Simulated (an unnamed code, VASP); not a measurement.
MgO: VASP beside the unnamed code

The input INCAR:

```
SYSTEM = MgO
PREC = Accurate
ENCUT = 600
EDIFF = 1E-6
ISMEAR = 0
SIGMA = 0.05
LREAL = .False.
LASPH = .True.
NELM = 120
ALGO = Normal
ISIF = 2
LWAVE = .False.
LCHARG = .True.
GGA = PE
LELF = .True.
LVHAR = .True.
NBANDS = 16
GGA_COMPAT = .False.
```

The input KPOINTS:

```
regular mesh
0
Gamma
  9 9 6
  0 0 0
```

File POSCAR:

```
MgO
1.0
    3.5209170554      0.0000000000      0.0000000000
   -1.7604585277      3.0492036146      0.0000000000
    0.0000000000      0.0000000000      4.0797000000
Mg O
2 2
Direct
    0.6666666667      0.3333333333      0.7500000000
    0.3333333333      0.6666666667      0.2500000000
    0.6666666667      0.3333333333      0.2500000000
    0.3333333333      0.6666666667      0.7500000000
```

Input for the unnamed code:

```yaml
crystal:
  lattice:
    - [3.5209170554, 0.0, 0.0]
    - [-1.7604585277, 3.0492036146, 0.0]
    - [0.0, 0.0, 4.0797]
  atoms:
    - { symbol: Mg, position: [0.6666666667, 0.3333333333, 0.75] }
    - { symbol: Mg, position: [0.3333333333, 0.6666666667, 0.25] }
    - { symbol: O, position: [0.6666666667, 0.3333333333, 0.25] }
    - { symbol: O, position: [0.3333333333, 0.6666666667, 0.75] }
basis:
  ecutwfc: 520.0
kpoints:
  mp_grid: { grid: [9, 9, 6] }
hamiltonian:
  xc: pbe
scf:
  occupations: { method: gaussian, width: 0.05 }
output:
  forces: true
  stress: true
  eigenvalues: true
```

Alike in both runs: task single point; functional PBE; k mesh 9 × 9 × 6; occupations gaussian, width 0.05 eV; no spin polarisation.

```csv
,VASP,unnamed code
version,VASP 6.6.1,unnamed code
potentials or method,"VASP PAW PBE potentials, release 64 (Mg, O)","scalar-relativistic, plane waves, PAW"
plane-wave cutoff (eV),600,520
valence electrons in the cell,16,32
```

|  | VASP | unnamed code | unnamed code less VASP |
| --- | --- | --- | --- |
| gap on the k mesh at the Fermi level (eV) | 3.50 | 3.52 | +0.016 |
| least direct gap on the mesh (eV) | 3.50 | 3.52 | +0.016 |
| pressure (GPa) | 4.9 | 5.7 | +0.79 |
| traceless stress, the component that is largest in VASP (GPa) | 5.32 | 5.39 | +0.074 |

VASP's potentials hold 16 valence electrons a cell and the unnamed code's 32, so a difference there can come from the potentials and not from the codes.

Cost of the runs:

- unnamed code: 2.6 s of wall time on 1 thread of an Arm Neoverse V2, started by `dft run input.yaml --threads 1 --pin off --max-ram 2048MiB --backend cpu --events-out ev --progress --plain --runs-dir out`.

Each run was timed once on a host shared with other jobs, which can slow it. A time includes anything else that the run computed. The unnamed code was a development build. These times show the scale of the cost.
